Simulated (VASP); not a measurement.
Wanted: the native input for a VASP 6.6.1 run.

| Item | Value |
| --- | --- |
| Task | single point |
| Functional | LDA |
| Potentials or basis | VASP PAW LDA potentials, release 64 (Hf_pv, N) |
| Cutoff | 520 eV |
| k mesh | 15 × 15 × 15 |
| Occupations | fermi-dirac, width 0.1 eV |
| Spin | no spin polarisation |
| Dipole correction | no |
| k mesh for the DOS | 23 × 23 × 23 |
| Occupations for the DOS | tetrahedron |
| Further INCAR settings | ALGO = Normal; EDIFF = 1e-06; NBANDS = 14 |

Crystal: HfN (rocksalt type).

```xyz
2
Lattice="0.0000 1.8305 1.8305 1.8305 0.0000 1.8305 1.8305 1.8305 0.0000" Properties=species:S:1:pos:R:3 pbc="T T T"
Hf    0.0000    0.0000    0.0000
N     1.8305    1.8305    1.8305
```

One way to write it, as run:

POSCAR

```
HfN
1.0
    0.0000000000      1.8304526651      1.8304526651
    1.8304526651      0.0000000000      1.8304526651
    1.8304526651      1.8304526651      0.0000000000
Hf N
1 1
Direct
    0.0000000000      0.0000000000      0.0000000000
    0.5000000000      0.5000000000      0.5000000000
```

INCAR.step1

```
SYSTEM = HfN
PREC     = Accurate       ! precision mode
ENCUT    = 520            ! plane-wave cutoff, eV
EDIFF    = 1E-6           ! SCF threshold, eV
ISMEAR   = -1             ! smearing method
SIGMA    = 0.1            ! smearing width, eV
LREAL    = .FALSE.        ! projectors in reciprocal space
LASPH    = .TRUE.         ! aspherical terms in the spheres
NELM     = 120            ! most SCF steps
ALGO     = Normal         ! electronic algorithm
ISIF     = 2              ! what is computed and relaxed
LWAVE    = .FALSE.        ! write WAVECAR
LCHARG   = .TRUE.         ! write CHGCAR
LMAXMIX  = 4              ! l up to which the mixer works
NBANDS   = 14             ! bands
GGA_COMPAT= .FALSE.      
NEDOS    = 2001           ! points of the DOS
LORBIT   = 11             ! projections on sites
```

KPOINTS.step1

```
regular mesh
0
G
  15 15 15
  0 0 0
```

INCAR.step2

```
SYSTEM = HfN
PREC     = Accurate       ! precision mode
ENCUT    = 520            ! plane-wave cutoff, eV
EDIFF    = 1E-6           ! SCF threshold, eV
ISMEAR   = -5             ! smearing method
SIGMA    = 0.1            ! smearing width, eV
LREAL    = .FALSE.        ! projectors in reciprocal space
LASPH    = .TRUE.         ! aspherical terms in the spheres
NELM     = 120            ! most SCF steps
ALGO     = Normal         ! electronic algorithm
ISIF     = 2              ! what is computed and relaxed
LWAVE    = .FALSE.        ! write WAVECAR
LCHARG   = .FALSE.        ! write CHGCAR
LMAXMIX  = 4              ! l up to which the mixer works
LORBIT   = 11             ! projections on sites
NBANDS   = 14             ! bands
NEDOS    = 1001           ! points of the DOS
ICHARG   = 11             ! starting density
GGA_COMPAT= .FALSE.
```

KPOINTS.step2

```
regular mesh
0
G
  23 23 23
  0 0 0
```

Potentials or basis: VASP PAW LDA potentials, release 64 (Hf_pv, N).

Command:

```bash
$ cat potpaw_LDA.64/Hf_pv/POTCAR potpaw_LDA.64/N/POTCAR > POTCAR
$ cp INCAR.step1 INCAR
$ cp KPOINTS.step1 KPOINTS
$ mpirun -np 1 vasp_std > vasp.out
$ cp INCAR.step2 INCAR
$ cp KPOINTS.step2 KPOINTS
$ mpirun -np 1 vasp_std > vasp.out
```

Wall time 45 s on 1 thread of Intel Xeon 8481C, on a shared host, peak memory 0.18 GiB.
